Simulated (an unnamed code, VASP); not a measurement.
**One calculation of TaH5, two programs**

```
Ta H
1.0
     4.28984    0.00000    0.00000
    -2.14492    3.71511    0.00000
     0.00000    0.00000    3.40746
Ta H
1 5
Direct
  0.00000 0.00000 0.00000
  0.00000 0.50000 0.50000
  0.33333 0.66667 0.00000
  0.66667 0.33333 0.00000
  0.50000 0.00000 0.50000
  0.50000 0.50000 0.50000
```

Change from the starting cell: species swapped into the LaCu5 type (P6/mmm, No. 191).

Alike in both runs: task relaxation of cell and atoms; functional PBE; k mesh 6 × 6 × 6; occupations gaussian, width 0.1 eV; no spin polarisation.

|  | VASP | unnamed code |
| --- | --- | --- |
| version | VASP 6.6.1 | unnamed code |
| potentials or method | VASP PAW PBE potentials, release 64 (Ta_pv, H), cutoff 500 eV | scalar-relativistic, plane waves, PAW |
| valence electrons in the cell | 16 | 18 |

VASP gave:

* gap on the k mesh at the Fermi level, each at its own relaxed structure (eV): none
* relaxed volume (Å³/atom): 5.10
* relaxed cell length with the largest relative difference (Å): 3.461

Question: Estimate the unnamed code's values.

Answer: gap on the k mesh at the Fermi level, each at its own relaxed structure (eV): none; relaxed volume (Å³/atom): 5.07; relaxed cell length with the largest relative difference (Å): 3.452.

A gap of «none» marks a metal or a gap that the smearing closes. VASP's potentials hold 16 valence electrons a cell and the unnamed code's 18, so a difference there can come from the potentials and not from the codes.

Neither program's run includes spin-orbit coupling. Noted on VASP's run: the volume moved by over 15 %.

How long it took:

|  | VASP | unnamed code |
| --- | --- | --- |
| wall time | not given | 8.1 s |
| run on | 1 core | 1 thread |
| processor | Intel Xeon 8259CL | Arm Neoverse V2 |
| launch command | `mpirun -np 1 vasp_std > vasp.out` | `dft run input.yaml --threads 1 --pin off --max-ram 2048MiB --backend cpu --events-out ev --progress --plain --runs-dir out` |

Each run was timed once on a host shared with other jobs, which can slow it. The unnamed code's time covers its whole relaxation, of 7 steps. The unnamed code was a development build.
